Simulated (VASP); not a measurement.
A run of VASP 6.6.1:

File INCAR:

```
SYSTEM = TaBAsS2
ALGO = Normal ; DIPOL = 0.5 0.5 0.514
EDIFF = 1E-6 ; ENCUT = 420
GGA = RE ; GGA_COMPAT = .FALSE.
IDIPOL = 3 ; ISIF = 2
ISMEAR = 0 ; IVDW = 12
LASPH = .TRUE. ; LCHARG = .FALSE.
LDIPOL = .TRUE. ; LREAL = .FALSE.
LWAVE = .FALSE. ; NBANDS = 24
NELM = 120 ; NELMDL = -8
PREC = Accurate ; SIGMA = 0.04
```

KPOINTS

```
k-points
0
G
  12 12 1
  0 0 0
```

The input POSCAR:

```
TaBAsS2
1.0
    3.3406059672      0.0000000000      0.0000000000
   -1.6703029836      2.8930496316      0.0000000000
    0.0000000000      0.0000000000     21.3200000000
S Ta B As
2 1 1 1
Direct
    0.6666666667      0.3333333333      0.3561184662
    0.6666666667      0.3333333333      0.5023206807
    0.3333333333      0.6666666667      0.4293821164
    0.3333333333      0.6666666667      0.6441022343
    0.0000000000      0.0000000000      0.6393710614
```

Potentials or basis: VASP PAW PBE potentials, release 64 (S, Ta_pv, B, As).

Run with:

```console
$ cat potpaw_PBE.64/S/POTCAR potpaw_PBE.64/Ta_pv/POTCAR potpaw_PBE.64/B/POTCAR potpaw_PBE.64/As/POTCAR > POTCAR
$ mpirun -np 1 vasp_std > vasp.out
```

Hardware: 1 thread of Intel(R) Xeon(R) Processor (Emerald Rapids), on a shared host.

**Question.** Estimate the wall time of this run.

**Answer.** Run time: 2.3 min on 1 thread of Intel(R) Xeon(R) Processor (Emerald Rapids) (shared host), peak memory 0.33 GiB. Counts: scf iterations 21, k points 19.
